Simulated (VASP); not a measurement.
# HfSiO4 (P4/mmm) in VASP: a series of runs, part 2 of 2

VASP 6.6.1. Earlier steps stand in the parts before.

## 3. Single point, PBE

Input file INCAR:

```
PREC = Accurate
ENCUT = 520
EDIFF = 1E-6
ISMEAR = 0
SIGMA = 0.1
LREAL = F
LASPH = T
NELM = 100
ALGO = Normal
ISIF = 2
LWAVE = F
LCHARG = T
GGA = PE
LELF = T
LVHAR = T
NBANDS = 28
```

Input file KPOINTS:

```
Automatic mesh
0
Gamma
  8 8 14
```

Input file POSCAR:

```
HfSiO4
1.0
    4.8942945477      0.0000000000      0.0000000000
    0.0000000000      4.8942945477      0.0000000000
    0.0000000000      0.0000000000      2.6291803874
Hf Si O
1 1 4
Direct
    0.5000000000      0.5000000000      0.0000000000
    0.0000000000      0.0000000000      0.5000000000
    0.2983996390      0.0000000000      0.0000000000
    0.7016003610      0.0000000000      0.0000000000
    0.0000000000      0.2983996390      0.0000000000
    0.0000000000      0.7016003610      0.0000000000
```

Potentials or basis: VASP PAW PBE potentials, release 64 (Hf_pv, Si, O).

Started as:

```bash
cat potpaw_PBE.64/Hf_pv/POTCAR potpaw_PBE.64/Si/POTCAR potpaw_PBE.64/O/POTCAR > POTCAR
mpirun -np 1 vasp_std > vasp.out
```

OUTCAR:

```text
PREC = Accurate
   ENCUT = 520
   EDIFF = 1E-6
   ISMEAR = 0
   LREAL = F
   LASPH = T
   NELM = 100
   ISIF = 2
   GGA = PE

 ion  position               nearest neighbor table
   1  0.500  0.500  0.000-   3 2.64   4 2.64   5 2.64   6 2.64   3 2.64   4 2.64   5 2.64   6 2.64

   2  0.000  0.000  0.500-   3 1.96   4 1.96   5 1.96   6 1.96   3 1.96   4 1.96   5 1.96   6 1.96

   3  0.298  0.000  0.000-   2 1.96   2 1.96   1 2.64   1 2.64
   4  0.702  0.000  0.000-   2 1.96   2 1.96   1 2.64   1 2.64
   5  0.000  0.298  0.000-   2 1.96   2 1.96   1 2.64   1 2.64
   6  0.000  0.702  0.000-   2 1.96   2 1.96   1 2.64   1 2.64

  LATTYP: Found a simple tetragonal cell.
 ALAT       =     4.8942945477
 C/A-ratio  =     0.5371929216

  Lattice vectors:

 A1 = (   4.8942945477,   0.0000000000,   0.0000000000)
 A2 = (   0.0000000000,   4.8942945477,   0.0000000000)
 A3 = (   0.0000000000,   0.0000000000,   2.6291803874)

Analysis of symmetry for initial positions (statically):
=====================================================================
 Subroutine PRICEL returns:
 Original cell was already a primitive cell.

 Routine SETGRP: Setting up the symmetry group for a
 simple tetragonal supercell.

 Subroutine GETGRP returns: Found 16 space group operations
 (whereof 16 operations were pure point group operations)
 out of a pool of 16 trial point group operations.

The static configuration has the point symmetry D_4h.

Analysis of symmetry for dynamics (positions and initial velocities):
=====================================================================
 Subroutine PRICEL returns:
 Original cell was already a primitive cell.

 Routine SETGRP: Setting up the symmetry group for a
 simple tetragonal supercell.

 Subroutine GETGRP returns: Found 16 space group operations
 (whereof 16 operations were pure point group operations)
 out of a pool of 16 trial point group operations.

The dynamic configuration has the point symmetry D_4h.

 Subroutine INISYM returns: Found 16 space group operations
 (whereof 16 operations are pure point group operations),
 and found     1 'primitive' translations

[... 129 lines left out ...]
   AEXX    =    0.0000 exact exchange contribution
   IVDW    =     0    specifies the selected vdW correction
   LEPSILON=     F    determine dielectric tensor
   LRPA    =     F    only Hartree local field effects (RPA)
 non-spin polarized calculation
 Gauss-broadening in eV      SIGMA  =   0.10
  energy-cutoff  :      520.00
  volume of cell :       62.98
 maximum number of plane-waves:      1720
   NGX = 19   NGY = 19   NGZ =  9

 number of electron      38.0000000 magnetization

 Free energy of the ion-electron system (eV)
  ---------------------------------------------------
  ext. energy  EPLUGINS =         0.00000000
  ---------------------------------------------------
  free energy    TOTEN  =       -38.57097765 eV

  energy without entropy =      -38.55491223  energy(sigma->0) =      -38.56294494

 E-fermi :   5.9293     XC(G=0): -11.5922

 val. band max:        5.9234422416   @ k =   0.5000   0.3750   0.2143
 cond. band min:       5.9293743450   @ k =   0.2500   0.0000   0.3571
 fundamental gap:      0.0059321034
 Fermi energy:         5.9292589986

 k-point     1 :       0.0000    0.0000    0.0000
  band No.  band energies     occupation
      1     -25.3477      2.00000
      2     -25.3477      2.00000
      3     -24.2399      2.00000
      4     -16.0791      2.00000
      5     -12.4709      2.00000
      6     -12.4709      2.00000
[... 733 lines left out ...]
     27      13.6796      0.00000
     28      13.8463      0.00000

 [... further k-points ...]

------------------------ aborting loop because EDIFF is reached ----------------------------------------

  FORCE on cell =-STRESS in cart. coord.  units (eV):
  Direction    XX          YY          ZZ          XY          YZ          ZX
  --------------------------------------------------------------------------------------
  -------------------------------------------------------------------------------------
  Total       -0.2404004     -0.2404004      0.0792194      0.0000000      0.0000000      0.0000000
  in kB       -6.1156859     -6.1156859      2.0153077      0.0000000      0.0000000      0.0000000
  external PRESSURE =      -3.4053547 kB  Pullay stress =       0.0000000 kB

 VOLUME and BASIS-vectors are now :
 -----------------------------------------------------------------------------
  energy-cutoff  :      520.00
  volume of cell :       62.98
      direct lattice vectors                 reciprocal lattice vectors
     4.894294548  0.000000000  0.000000000     0.204319538  0.000000000  0.000000000
     0.000000000  4.894294548  0.000000000     0.000000000  0.204319538  0.000000000
     0.000000000  0.000000000  2.629180387     0.000000000  0.000000000  0.380346668

 POSITION                                       TOTAL-FORCE (eV/Angst)
 -----------------------------------------------------------------------------------
      2.44715      2.44715      0.00000         0.000000      0.000000     -0.000000
      0.00000      0.00000      1.31459         0.000000      0.000000     -0.000000
      1.46046      0.00000      0.00000         0.065596      0.000000      0.000000
      3.43384      0.00000      0.00000        -0.065596      0.000000     -0.000000
      0.00000      1.46046      0.00000        -0.000000      0.065596     -0.000000
      0.00000      3.43384      0.00000         0.000000     -0.065596      0.000000
 -----------------------------------------------------------------------------------
    total drift:                                0.000000      0.000000     -0.000000

  FREE ENERGIE OF THE ION-ELECTRON SYSTEM (eV)
  ---------------------------------------------------
  free  energy   TOTEN  =       -38.5709776537 eV

  energy  without entropy=      -38.5549122327  energy(sigma->0) =      -38.56294494
```

OSZICAR:

```text
N       E                     dE             d eps       ncg     rms          rms(c)
DAV:   1     0.191198147779E+03    0.19120E+03   -0.21194E+04  6728   0.132E+03
DAV:   2    -0.343437763510E+02   -0.22554E+03   -0.21517E+03  8412   0.308E+02
DAV:   3    -0.467013318328E+02   -0.12358E+02   -0.12206E+02  8024   0.655E+01
DAV:   4    -0.468232283642E+02   -0.12190E+00   -0.12165E+00  8260   0.709E+00
DAV:   5    -0.468245667231E+02   -0.13384E-02   -0.13381E-02  7948   0.687E-01    0.215E+01
DAV:   6    -0.454067260389E+02    0.14178E+01   -0.16130E+02  7504   0.328E+01    0.464E+01
DAV:   7    -0.387594457060E+02    0.66473E+01   -0.23194E+01  7656   0.175E+01    0.216E+01
DAV:   8    -0.386266315063E+02    0.13281E+00   -0.12492E+00  7400   0.654E+00    0.542E+00
DAV:   9    -0.385866772314E+02    0.39954E-01   -0.28047E-01  8580   0.183E+00    0.525E+00
DAV:  10    -0.385847189506E+02    0.19583E-02   -0.46352E-03  7456   0.377E-01    0.503E+00
DAV:  11    -0.385776137361E+02    0.71052E-02   -0.26772E-03  7620   0.307E-01    0.374E+00
DAV:  12    -0.385715754322E+02    0.60383E-02   -0.22537E-02  7652   0.792E-01    0.139E+00
DAV:  13    -0.385713553689E+02    0.22006E-03   -0.65748E-04  7432   0.161E-01    0.972E-01
DAV:  14    -0.385711164920E+02    0.23888E-03   -0.24882E-04  7728   0.877E-02    0.600E-01
DAV:  15    -0.385709943872E+02    0.12210E-03   -0.19197E-04  7652   0.836E-02    0.176E-01
DAV:  16    -0.385709790520E+02    0.15335E-04   -0.38298E-05  7584   0.329E-02    0.489E-02
DAV:  17    -0.385709776949E+02    0.13570E-05   -0.30358E-06  6872   0.110E-02    0.117E-02
DAV:  18    -0.385709776537E+02    0.41236E-07   -0.52451E-07  3720   0.420E-03
   1 F= -.38570978E+02 E0= -.38562945E+02  d E =-.160654E-01
```

stdout:

```text
POSCAR found type information on POSCAR HfSiO
 POSCAR found :  3 types and       6 ions
 scaLAPACK will be used
 LDA part: xc-table for (Slater+PW92), standard interpolation
 POSCAR, INCAR and KPOINTS ok, starting setup
 FFT: planning ... GRIDC
 FFT: planning ... GRID_SOFT
 FFT: planning ... GRID
 WAVECAR not read
 entering main loop
```

It took 4.3 min on 1 thread of Intel Xeon 8259CL, shared host; peak memory 0.31 GiB.

What came out:

```
Free energy            : -38.5710 eV
Pressure               : -0.3 GPa
Largest force          : 0.066 eV/Å
Band gap on the k mesh : zero (bands 19 and 20 overlap by 1.90 eV)
```

Forces in eV/Å, atoms in the order of the input:
```
Hf   0.000  0.000  0.000
Si   0.000  0.000  0.000
O    0.066  0.000  0.000
O   -0.066  0.000  0.000
O    0.000  0.066  0.000
O    0.000 -0.066  0.000
```

Caveat: spin-orbit coupling is left out, which moves the levels of the heavy elements.

## 4. Relaxation of cell and atoms, PBE

This run uses another cell than the first one, of 10.67 Å³/atom.

Input file INCAR:

```
SYSTEM = HfSiO4
PREC = Accurate
ENCUT = 600
EDIFF = 1E-6
ISMEAR = 0
SIGMA = 0.1
LREAL = .False.
LASPH = .True.
NELM = 80
ALGO = Normal
ISIF = 3
LWAVE = .False.
LCHARG = .False.
GGA = PE
IBRION = 2
NSW = 100
EDIFFG = -0.01
```

Input file KPOINTS:

```
Automatic mesh
0
Gamma
  8 8 14
  0 0 0
```

Input file POSCAR:

```
HfSiO4
1.0
    4.9070467683      0.0000000000      0.0000000000
    0.0000000000      4.9070467683      0.0000000000
    0.0000000000      0.0000000000      2.6597016393
Hf Si O
1 1 4
Direct
    0.5000000000      0.5000000000      0.0000000000
    0.0000000000      0.0000000000      0.5000000000
    0.2973123378      0.0000000000      0.0000000000
    0.7026876622      0.0000000000      0.0000000000
    0.0000000000      0.2973123378      0.0000000000
    0.0000000000      0.7026876622      0.0000000000
```

Potentials or basis: VASP PAW PBE potentials, release 64 (Hf_pv, Si, O).

Started as:

```bash
cat potpaw_PBE.64/Hf_pv/POTCAR potpaw_PBE.64/Si/POTCAR potpaw_PBE.64/O/POTCAR > POTCAR
mpirun -np 1 vasp_std > vasp.out
```

OUTCAR:

```text
SYSTEM = HfSiO4
   PREC = Accurate
   ENCUT = 600
   EDIFF = 1E-6
   ISMEAR = 0
   LREAL = .False.
   LASPH = .True.
   NELM = 80
   ISIF = 3
   GGA = PE
   IBRION = 2
   NSW = 100
   EDIFFG = -0.01

 ion  position               nearest neighbor table
   1  0.500  0.500  0.000-   3 2.65   4 2.65   5 2.65   6 2.65   3 2.65   4 2.65   5 2.65   6 2.65

   2  0.000  0.000  0.500-   3 1.97   4 1.97   5 1.97   6 1.97   3 1.97   4 1.97   5 1.97   6 1.97

   3  0.297  0.000  0.000-   2 1.97   2 1.97   1 2.65   1 2.65
   4  0.703  0.000  0.000-   2 1.97   2 1.97   1 2.65   1 2.65
   5  0.000  0.297  0.000-   2 1.97   2 1.97   1 2.65   1 2.65
   6  0.000  0.703  0.000-   2 1.97   2 1.97   1 2.65   1 2.65

  LATTYP: Found a simple tetragonal cell.
 ALAT       =     4.9070467683
 C/A-ratio  =     0.5420167699

  Lattice vectors:

 A1 = (   4.9070467683,   0.0000000000,   0.0000000000)
[... 353 lines left out ...]
  free energy    TOTEN  =       -38.58381074 eV

  energy without entropy =      -38.56827242  energy(sigma->0) =      -38.57604158

 E-fermi :   5.9894     XC(G=0): -11.6169

 val. band max:        5.9889554137   @ k =   0.2500   0.0000   0.3571
 cond. band min:       6.0001157468   @ k =   0.3750   0.3750   0.2143
 fundamental gap:      0.0111603331
 Fermi energy:         5.9893827597

 k-point     1 :       0.0000    0.0000    0.0000
  band No.  band energies     occupation
      1     -25.2802      2.00000
      2     -25.2802      2.00000
      3     -24.1745      2.00000
      4     -16.0551      2.00000
      5     -12.4180      2.00000
      6     -12.4180      2.00000
[... 613 lines left out ...]
     22       9.2553      0.00000
     23       9.9977      0.00000

 [... further k-points ...]

------------------------ aborting loop because EDIFF is reached ----------------------------------------

  FORCE on cell =-STRESS in cart. coord.  units (eV):
  Direction    XX          YY          ZZ          XY          YZ          ZX
  --------------------------------------------------------------------------------------
  -------------------------------------------------------------------------------------
  Total       -0.0025023     -0.0025023      0.0078933      0.0000000     -0.0000000      0.0000000
  in kB       -0.0639406     -0.0639406      0.2016975      0.0000000     -0.0000000      0.0000000
  external PRESSURE =       0.0246054 kB  Pullay stress =       0.0000000 kB
[... 21 lines left out ...]
  FREE ENERGIE OF THE ION-ELECTRON SYSTEM (eV)
  ---------------------------------------------------
  free  energy   TOTEN  =       -38.5838107442 eV

  energy  without entropy=      -38.5682724240  energy(sigma->0) =      -38.57604158

 reached required accuracy - stopping structural energy minimisation
```

OSZICAR:

```text
N       E                     dE             d eps       ncg     rms          rms(c)
DAV:   1     0.227818889318E+03    0.22782E+03   -0.23540E+04  5520   0.180E+03
DAV:   2    -0.306937207069E+02   -0.25851E+03   -0.25166E+03  7084   0.371E+02
DAV:   3    -0.467691883182E+02   -0.16075E+02   -0.15747E+02  6977   0.839E+01
[... 47 lines left out ...]
DAV:   3    -0.385839390639E+02    0.54049E-03   -0.12024E-03  7116   0.149E-01    0.789E-02
DAV:   4    -0.385838330972E+02    0.10597E-03   -0.23563E-04  6286   0.975E-02    0.130E-01
DAV:   5    -0.385838185264E+02    0.14571E-04   -0.16344E-05  7006   0.255E-02    0.825E-02
DAV:   6    -0.385838109956E+02    0.75308E-05   -0.16661E-05  6964   0.177E-02    0.294E-03
DAV:   7    -0.385838107442E+02    0.25146E-06   -0.42834E-07  3402   0.412E-03
   5 F= -.38583811E+02 E0= -.38576042E+02  d E =-.321429E-03
```

CONTCAR:

```text
HfSiO4
   1.00000000000000
     4.8834732768775941    0.0000000000000000    0.0000000000000000
     0.0000000000000000    4.8834732768775941   -0.0000000000000000
    -0.0000000000000000    0.0000000000000000    2.6291234147357159
  Hf              Si              O
     1     1     4
Direct
     0.5000000000000000    0.5000000000000000    0.0000000000000000
     0.0000000000000000    0.0000000000000000    0.5000000000000000
     0.2990951278667808    0.0000000000000000    0.0000000000000000
     0.7009048721332191    0.0000000000000000    0.0000000000000000
     0.0000000000000000    0.2990951278667808    0.0000000000000000
     0.0000000000000000    0.7009048721332191    1.0000000000000000

  0.00000000E+00  0.00000000E+00  0.00000000E+00
  0.00000000E+00  0.00000000E+00  0.00000000E+00
  0.00000000E+00  0.00000000E+00  0.00000000E+00
  0.00000000E+00  0.00000000E+00  0.00000000E+00
  0.00000000E+00  0.00000000E+00  0.00000000E+00
  0.00000000E+00  0.00000000E+00  0.00000000E+00
```

Wall time 14 min (1 thread of Intel Xeon 8259CL, shared host); peak memory 0.36 GiB.

Results:

```yaml
Free_energy: -38.5838 eV
Relaxed_volume: 10.45 Å³/atom
Relaxed_cell: a = 4.883 Å, b = 4.883 Å, c = 2.629 Å, α = 90.00°, β = 90.00°, γ = 90.00°
Space_group_after_relaxing_to_0.1_Å: P4/mmm (No. 123)
Energy_gained_by_relaxing: 2.6 meV/atom
Ionic_steps: 5
Pressure_after_relaxing: 0.0 GPa
Band_gap_on_the_k_mesh: zero (bands 19 and 20 overlap by 1.94 eV)
```

The path:
```
step  energy change (eV)  largest force (eV/Å)  pressure (GPa)  volume (Å³)
   1              0.0000                0.2240           -2.22        64.04
   2             -0.0153                0.0815           -0.15        62.68
   3             -0.0156                0.0464           -0.44        62.84
   4             -0.0154                0.0591            0.51        62.54
   5             -0.0159                0.0012            0.00        62.70
```

Final structure:
```
Hf Si O
1.0
     4.88347    0.00000    0.00000
     0.00000    4.88347    0.00000
     0.00000    0.00000    2.62912
Hf Si O
1 1 4
Cartesian
  2.4417 2.4417 0.0000
  0.0000 0.0000 1.3146
  1.4606 0.0000 0.0000
  3.4228 0.0000 0.0000
  0.0000 1.4606 0.0000
  0.0000 3.4228 2.6291
```

Caveat: spin-orbit coupling is left out, which moves the levels of the heavy elements.
